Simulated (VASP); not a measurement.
Input of a VASP 6.6.1 run:

File INCAR:

```
SYSTEM = PbS
PREC = Accurate ; ENCUT = 500
EDIFF = 1E-6 ; ISMEAR = 0
SIGMA = 0.01 ; LREAL = .False.
LASPH = .True. ; NELM = 120
ALGO = Normal ; ISIF = 2
LWAVE = .False. ; LCHARG = .False.
GGA = PS ; NBANDS = 17
GGA_COMPAT = .False.
```

File KPOINTS:

```
Automatic mesh
0
Gamma
  3 3 3
  0 0 0
```

File POSCAR:

```
PbS
1.0
    2.1126615000      1.2197456857      3.4519163333
   -2.1126615000      1.2197456857      3.4519163333
    0.0000000000     -2.4394913715      3.4519163333
Pb S
1 1
Direct
    0.9805656667      0.9805656667      0.9805656667
    0.4750353333      0.4750353333      0.4750353333
```

Potentials or basis: VASP PAW PBE potentials, release 64 (Pb_d, S).

Launch:

```bash
$ cat potpaw_PBE.64/Pb_d/POTCAR potpaw_PBE.64/S/POTCAR > POTCAR
$ mpirun -np 1 vasp_std > vasp.out
```

(1) Estimate the pressure.

(2) What does it give for the largest force?

## Answers

(1) -3.1 GPa.

(2) 0.007 eV/Å.

Caveat: the k points lie up to 0.61 Å⁻¹ apart; the PAW data sets were made with another functional, which shifts forces and pressure a little.

The PBEsol single point behind this (2 atoms in its input) needed 10 s of wall time on one MPI rank of Intel Xeon 8259CL. The host was shared with other jobs, which can slow a run.
